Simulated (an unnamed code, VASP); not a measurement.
**One calculation of NaH, two programs**

```
Na H
1.0
    -3.44282    0.06660   -0.01544
    -0.11535    5.88327    0.09582
     1.70076   -1.15673   -8.79821
Na H
6 6
Direct
  0.26478 0.74181 0.49934
  0.74460 0.25116 0.50598
  0.07160 0.69520 0.14840
  0.57151 0.19314 0.16150
  0.41322 0.80876 0.83985
  0.92817 0.30493 0.84280
  0.48904 0.51288 0.00281
  0.00746 0.99074 0.99623
  0.85670 0.61809 0.67785
  0.31506 0.11393 0.66577
  0.68662 0.88783 0.32761
  0.15126 0.38154 0.33188
```

Change from the starting cell: cell x2, atoms moved at random (sigma 0.05 Å) and cell strained at random (1.5 %), then relaxed without symmetry.

Alike in both runs: task relaxation of cell and atoms; functional PBE; k mesh 4 × 2 × 4; occupations gaussian, width 0.1 eV; no spin polarisation.

```csv
,VASP,unnamed code
version,VASP 6.6.1,unnamed code
potentials or method,"VASP PAW PBE potentials, release 64 (Na_pv, H)","scalar-relativistic, plane waves, PAW"
plane-wave cutoff (eV),600,420
valence electrons in the cell,48,60
```

```csv
,VASP,unnamed code,unnamed code less VASP
"gap on the k mesh at the Fermi level, each at its own relaxed structure (eV)",3.49,3.47,-0.017
relaxed volume (Å³/atom),14.24,14.23,-0.008
relaxed length of the cell vector where the two differ most in proportion (Å),8.880,8.899,+0.0187
```

VASP's potentials hold 48 valence electrons a cell and the unnamed code's 60, so a difference there can come from the potentials and not from the codes.

The k mesh is coarse, so the values compare programs but aren't converged.

How long it took:

|  | VASP | unnamed code |
| --- | --- | --- |
| wall time | not given | 62 s |
| run on | 1 core | 1 thread |
| processor | Intel Xeon 6975P-C (Granite Rapids) | Arm Neoverse V1 |
| launch command | `mpirun -np 1 vasp_std > vasp.out` | `dft run input.yaml --threads 1 --pin off --max-ram 2560MiB --backend cpu --events-out ev --progress --plain --runs-dir out` |

Each run was timed once on a host shared with other jobs, which can slow it. The unnamed code's time covers its whole relaxation, of 5 steps. The unnamed code was a development build.
